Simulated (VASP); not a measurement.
# CdSe (F-43m) in VASP: a series of runs

The runs below take CdSe through single point, with LDA.

All numbers are computed with VASP 6.6.1; they aren't measurements. Logs are shortened: lines on timing, memory, paths and dates and some standing lists are left out, and cuts for length are marked.

## (1) The cell of the first run

It takes space group F-43m (No. 216, cubic). Conventional cell: a = 6.008 Å, b = 6.008 Å, c = 6.008 Å, α = 90.00°, β = 90.00°, γ = 90.00°. Cd (site symmetry -43m) has 4 Se at 2.60 Å within 3.4 Å. Se (site symmetry -43m) has 4 Cd at 2.60 Å within 3.4 Å.

## (2) Single point, LDA

INCAR reads:

```
PREC = Accurate
ENCUT = 500
EDIFF = 1E-6
ISMEAR = 0
SIGMA = 0.02
LREAL = F
LASPH = T
NELM = 120
ALGO = Normal
ISIF = 2
LWAVE = F
LCHARG = F
GGA = CA
NBANDS = 16
GGA_COMPAT = F
```

KPOINTS reads:

```
Automatic mesh
0
Gamma
  10 10 10
```

POSCAR reads:

```
CdSe
1.0
    0.0000000000      3.0038731390      3.0038731390
    3.0038731390      0.0000000000      3.0038731390
    3.0038731390      3.0038731390      0.0000000000
Cd Se
1 1
Direct
    0.0000000000      0.0000000000      0.0000000000
    0.2500000000      0.2500000000      0.2500000000
```

Potentials or basis: VASP PAW LDA potentials, release 64 (Cd, Se).

Launch:

```
> cat potpaw_LDA.64/Cd/POTCAR potpaw_LDA.64/Se/POTCAR > POTCAR
> mpirun -np 1 vasp_std > vasp.out
```

OUTCAR:

```text
PREC = Accurate
   ENCUT = 500
   EDIFF = 1E-6
   ISMEAR = 0
   LREAL = F
   LASPH = T
   NELM = 120
   ISIF = 2
   GGA = CA

 ion  position               nearest neighbor table
   1  0.000  0.000  0.000-   2 2.60   2 2.60   2 2.60   2 2.60
   2  0.250  0.250  0.250-   1 2.60   1 2.60   1 2.60   1 2.60

  LATTYP: Found a face centered cubic cell.
 ALAT       =     6.0077462780

  Lattice vectors:

 A1 = (   0.0000000000,   3.0038731390,   3.0038731390)
 A2 = (   3.0038731390,   0.0000000000,   3.0038731390)
 A3 = (   3.0038731390,   3.0038731390,   0.0000000000)

Analysis of symmetry for initial positions (statically):
=====================================================================
 Subroutine PRICEL returns:
 Original cell was already a primitive cell.

 Routine SETGRP: Setting up the symmetry group for a
 face centered cubic supercell.

 Subroutine GETGRP returns: Found 24 space group operations
 (whereof 24 operations were pure point group operations)
 out of a pool of 48 trial point group operations.

The static configuration has the point symmetry T_d .

Analysis of symmetry for dynamics (positions and initial velocities):
=====================================================================
 Subroutine PRICEL returns:
 Original cell was already a primitive cell.

 Routine SETGRP: Setting up the symmetry group for a
 face centered cubic supercell.

 Subroutine GETGRP returns: Found 24 space group operations
 (whereof 24 operations were pure point group operations)
 out of a pool of 48 trial point group operations.

The dynamic configuration has the point symmetry T_d .

 Subroutine INISYM returns: Found 24 space group operations
 (whereof 24 operations are pure point group operations),
 and found     1 'primitive' translations

----------------------------------------------------------------------------------------

                                     Primitive cell

  volume of cell :      54.2094

  direct lattice vectors                    reciprocal lattice vectors
     0.000000000  3.003873139  3.003873139    -0.166451770  0.166451770  0.166451770
     3.003873139  0.000000000  3.003873139     0.166451770 -0.166451770  0.166451770
     3.003873139  3.003873139  0.000000000     0.166451770  0.166451770 -0.166451770

  length of vectors
[... 74 lines left out ...]
   ISTART =      0    job   : 0-new  1-cont  2-samecut
   ICHARG =      2    charge: 1-file 2-atom 10-const
   ISPIN  =      1    spin polarized calculation?
   LNONCOLLINEAR =      F non collinear calculations
   LSORBIT =      F    spin-orbit coupling
   LASPH  =      T    aspherical Exc in radial PAW
   ENCUT  =  500.0 eV  36.75 Ry    6.06 a.u.   7.75  7.75  7.75*2*pi/ulx,y,z
   NELM   =    120;   NELMIN=  2; NELMDL= -5     # of ELM steps
   EDIFF  = 0.1E-05   stopping-criterion for ELM
   LREAL  =      F    real-space projection
   EDIFFG = 0.1E-04   stopping-criterion for IOM
   NSW    =      0    number of steps for IOM
   IBRION =     -1    ionic relax: 0-MD 1-quasi-New 2-CG
   NFREE  =      0    steps in history (QN), initial steepest desc. (CG)
   ISIF   =      2    stress and relaxation
   ISYM   =      2    0-nonsym 1-usesym 2-fastsym
   POTIM  = 0.5000    time-step for ionic-motion
   TEBEG  =    0.0;   TEEND  =   0.0 temperature during run
   PSTRESS=    0.0 pullay stress
   NELECT =      18.0000    total number of electrons
   NUPDOWN=      -1.0000    fix difference up-down
   EMIN   =  10.00;   EMAX   =-10.00  energy-range for DOS
   EFERMI =   0.00;   METHOD = LEGACY
   ISMEAR =     0;   SIGMA  =   0.02  broadening in eV -4-tet -1-fermi 0-gaus
   EFERMI_NEDOS =   21; number of points for ismear=-14 and -15
   IALGO  =     38    algorithm
   IMIX   =      4    mixing-type and parameters
     AMIX     =   0.40;   BMIX     =  1.00
     AMIX_MAG =   1.60;   BMIX_MAG =  1.00
  volume/ion in A,a.u.               =      27.10       182.91
  Fermi-wavevector in a.u.,A,eV,Ry     =   1.133637  2.142264 17.485299  1.285133
  Thomas-Fermi vector in A             =   2.270340
   LORBIT       =      0    0 simple, 1 ext, 2 COOP (PROOUT), +10 PAW based schemes
   GGA     = CA    functional components
   LHFCALC =     F    Hartree Fock is set to
   AEXX    =    0.0000 exact exchange contribution
   IVDW    =     0    specifies the selected vdW correction
   LEPSILON=     F    determine dielectric tensor
   LRPA    =     F    only Hartree local field effects (RPA)
 non-spin polarized calculation
 Gauss-broadening in eV      SIGMA  =   0.02
  energy-cutoff  :      500.00
  volume of cell :       54.21
 maximum number of plane-waves:      1392
   NGX = 15   NGY = 15   NGZ = 15

 number of electron      17.9999994 magnetization

 Free energy of the ion-electron system (eV)
  ---------------------------------------------------
  ext. energy  EPLUGINS =         0.00000000
  ---------------------------------------------------
  free energy    TOTEN  =        -6.76226925 eV

  energy without entropy =       -6.76226925  energy(sigma->0) =       -6.76226925

 E-fermi :   1.2712     XC(G=0):  -9.4551

 val. band max:        1.1217672695   @ k =   0.0000   0.0000   0.0000
 cond. band min:       1.5605760449   @ k =   0.0000   0.0000   0.0000
 fundamental gap:      0.4388087754
 Fermi energy:         1.2711962531

 k-point     1 :       0.0000    0.0000    0.0000
  band No.  band energies     occupation
      1     -11.7413      2.00000
      2      -6.9665      2.00000
      3      -6.9665      2.00000
      4      -6.9665      2.00000
      5      -6.5454      2.00000
      6      -6.5454      2.00000
[... 433 lines left out ...]
      3      -6.7478      2.00000
      4      -6.7044      2.00000
      5      -6.4952      2.00000
      6      -6.3786      2.00000
[... 8 lines left out ...]
     15      13.4166      0.00000
     16      14.8842      0.00000

 [... further k-points ...]
[... 5 lines left out ...]
  --------------------------------------------------------------------------------------
  -------------------------------------------------------------------------------------
  Total        0.1636362      0.1636362      0.1636362      0.0000000     -0.0000000     -0.0000000
  in kB        4.8363206      4.8363206      4.8363206      0.0000000     -0.0000000     -0.0000000
  external PRESSURE =       4.8363206 kB  Pullay stress =       0.0000000 kB

 VOLUME and BASIS-vectors are now :
 -----------------------------------------------------------------------------
  energy-cutoff  :      500.00
  volume of cell :       54.21
      direct lattice vectors                 reciprocal lattice vectors
     0.000000000  3.003873139  3.003873139    -0.166451770  0.166451770  0.166451770
     3.003873139  0.000000000  3.003873139     0.166451770 -0.166451770  0.166451770
     3.003873139  3.003873139  0.000000000     0.166451770  0.166451770 -0.166451770

 POSITION                                       TOTAL-FORCE (eV/Angst)
 -----------------------------------------------------------------------------------
      0.00000      0.00000      0.00000        -0.000000     -0.000000     -0.000000
      1.50194      1.50194      1.50194         0.000000      0.000000      0.000000
 -----------------------------------------------------------------------------------
    total drift:                                0.000000      0.000000     -0.000000

  FREE ENERGIE OF THE ION-ELECTRON SYSTEM (eV)
  ---------------------------------------------------
  free  energy   TOTEN  =        -6.7622692538 eV

  energy  without entropy=       -6.7622692538  energy(sigma->0) =       -6.76226925
```

OSZICAR:

```text
N       E                     dE             d eps       ncg     rms          rms(c)
DAV:   1     0.106267338193E+03    0.10627E+03   -0.87963E+03  1544   0.989E+02
DAV:   2    -0.315462833108E+01   -0.10942E+03   -0.10346E+03  1768   0.249E+02
DAV:   3    -0.711618294938E+01   -0.39616E+01   -0.39550E+01  1864   0.489E+01
DAV:   4    -0.713274766080E+01   -0.16565E-01   -0.16564E-01  1824   0.317E+00
DAV:   5    -0.713285297383E+01   -0.10531E-03   -0.10531E-03  1880   0.217E-01    0.675E+00
DAV:   6    -0.679311873830E+01    0.33973E+00   -0.50979E-01  2264   0.931E+00    0.523E+00
DAV:   7    -0.676550571789E+01    0.27613E-01   -0.12332E-01  1888   0.247E+00    0.218E+00
DAV:   8    -0.676257038247E+01    0.29353E-02   -0.13186E-02  1696   0.144E+00    0.217E-01
DAV:   9    -0.676227872366E+01    0.29166E-03   -0.13660E-03  1840   0.517E-01    0.418E-02
DAV:  10    -0.676226507936E+01    0.13644E-04   -0.11458E-04  1840   0.148E-01    0.329E-02
DAV:  11    -0.676226964190E+01   -0.45625E-05   -0.16583E-05  1856   0.352E-02    0.117E-02
DAV:  12    -0.676226925382E+01    0.38809E-06   -0.11973E-06  1232   0.162E-02
   1 F= -.67622693E+01 E0= -.67622693E+01  d E =-.193247E-28
```

It took 19 s on 1 thread of Intel Xeon 8481C, shared host; peak memory 0.17 GiB.

What came out:

```
Free energy            : -6.7623 eV
Pressure               : 0.5 GPa
Band gap on the k mesh : 0.44 eV
```

Levels at points of the mesh, in eV from the valence-band top:
```
           k point  band 7  band 8  band 9  band 10  band 11  band 12
(0.00, 0.00, 0.00)    0.00    0.00    0.00     0.44     5.80     5.80
(0.50, 0.00, 0.00)   -4.70   -0.82   -0.82     2.24     6.32     6.32
(0.50, 0.50, 0.00)   -4.33   -2.02   -2.02     2.87     3.64     9.06
```

Caveat: semilocal functionals underestimate gaps, and a narrow one can read as zero.

## (3) Single point, LDA

This run uses another cell than the first one, of 28.37 Å³/atom.

INCAR reads:

```
  PREC = Accurate
  ENCUT = 500
  EDIFF = 1E-6
  ISMEAR = 0
  SIGMA = 0.1
  LREAL = F
  LASPH = T
  NELM = 120
  ALGO = Normal
  ISIF = 2
  LWAVE = F
  LCHARG = F
  NBANDS = 16
  GGA_COMPAT = F
```

KPOINTS reads:

```
regular mesh
0
Gamma
  6 6 6
```

POSCAR reads:

```
CdSe
1.0
    0.0000000000      3.0500000000      3.0500000000
    3.0500000000      0.0000000000      3.0500000000
    3.0500000000      3.0500000000      0.0000000000
Cd Se
1 1
Direct
    0.0000000000      0.0000000000      0.0000000000
    0.2500000000      0.2500000000      0.2500000000
```

Potentials or basis: VASP PAW LDA potentials, release 64 (Cd, Se).

Launch:

```
> cat potpaw_LDA.64/Cd/POTCAR potpaw_LDA.64/Se/POTCAR > POTCAR
> mpirun -np 1 vasp_std > vasp.out
```

Run time: 7.8 s. Hardware: 1 thread of Intel Xeon (Emerald Rapids), shared host; peak memory 0.15 GiB.

It converged, with:

```yaml
Free_energy: -6.7439 eV
Pressure: -2.0 GPa
Band_gap_on_the_k_mesh: 0.34 eV
```

Levels at points of the mesh, in eV from the valence-band top:
```csv
k point,band 7,band 8,band 9,band 10,band 11,band 12
"(0.00, 0.00, 0.00)",0.00,0.00,0.00,0.34,5.79,5.79
"(0.50, 0.00, 0.00)",-4.43,-0.75,-0.75,2.18,6.31,6.31
"(0.50, 0.50, 0.00)",-4.13,-1.86,-1.86,2.95,3.60,8.84
```

Caveat: semilocal functionals underestimate gaps, and a narrow one can read as zero.

## (4) Single point, LDA

INCAR reads:

```
PREC = Accurate
ENCUT = 500
EDIFF = 1E-6
ISMEAR = 0
SIGMA = 0.02
LREAL = F
LASPH = T
NELM = 120
ALGO = Normal
ISIF = 2
LWAVE = F
LCHARG = F
NBANDS = 16
GGA_COMPAT = F
```

KPOINTS reads:

```
Automatic mesh
0
Gamma
  10 10 10
```

POSCAR reads:

```
CdSe
1.0
    0.0000000000      3.0038731390      3.0038731390
    3.0038731390      0.0000000000      3.0038731390
    3.0038731390      3.0038731390      0.0000000000
Cd Se
1 1
Direct
    0.0000000000      0.0000000000      0.0000000000
    0.2500000000      0.2500000000      0.2500000000
```

Launch:

```
> cat potpaw_LDA.64/Cd/POTCAR potpaw_LDA.64/Se/POTCAR > POTCAR
> mpirun -np 1 vasp_std > vasp.out
```

Wall time 43 s (1 thread of Intel Xeon 8481C, shared host); peak memory 0.17 GiB.

Results (log left out):

```
Free energy            : -6.7623 eV
Pressure               : 0.5 GPa
Band gap on the k mesh : 0.44 eV
```

Levels at points of the mesh, in eV from the valence-band top:
```csv
k point,band 7,band 8,band 9,band 10,band 11,band 12
"(0.00, 0.00, 0.00)",0.00,0.00,0.00,0.44,5.80,5.80
"(0.50, 0.00, 0.00)",-4.70,-0.82,-0.82,2.24,6.32,6.32
"(0.50, 0.50, 0.00)",-4.33,-2.02,-2.02,2.87,3.64,9.06
```

Caveat: semilocal functionals underestimate gaps, and a narrow one can read as zero.
